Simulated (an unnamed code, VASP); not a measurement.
**Two plane-wave programs on WC**

```
W C
1.0
     0.00000    2.31192    1.96513
     2.31192    0.00000    1.96513
     2.31192    2.31192    0.00000
W C
1 1
Direct
  0.00000 0.00000 0.00000
  0.50000 0.50000 0.50000
```

Alike in both runs: task single point; functional PBE; k mesh 26 × 26 × 26; occupations gaussian, width 0.15 eV; no spin polarisation.

|  | VASP | unnamed code |
| --- | --- | --- |
| version | VASP 6.6.1 | unnamed code |
| potentials or method | VASP PAW PBE potentials, release 64 (W_sv, C) | scalar-relativistic, plane waves, PAW |
| plane-wave cutoff (eV) | 520 | 420 |
| valence electrons in the cell | 18 | 18 |

```csv
,VASP,unnamed code,unnamed code less VASP
gap on the k mesh at the Fermi level (eV),none,none,-
pressure (GPa),22.8,21.9,-0.86
"traceless stress, the component that is largest in VASP (GPa)",84.06,83.70,-0.362
```

A gap of «none» marks a metal or a gap that the smearing closes.

Neither program's run includes spin-orbit coupling.

How long it took:

- unnamed code: 28 s of wall time on 1 thread of an Arm Neoverse V1, started by `dft run input.yaml --threads 1 --pin off --max-ram 2560MiB --backend cpu --events-out ev --progress --plain --runs-dir out`.

Each run was timed once on a host shared with other jobs, which can slow it. A time includes anything else that the run computed. The unnamed code was a development build.
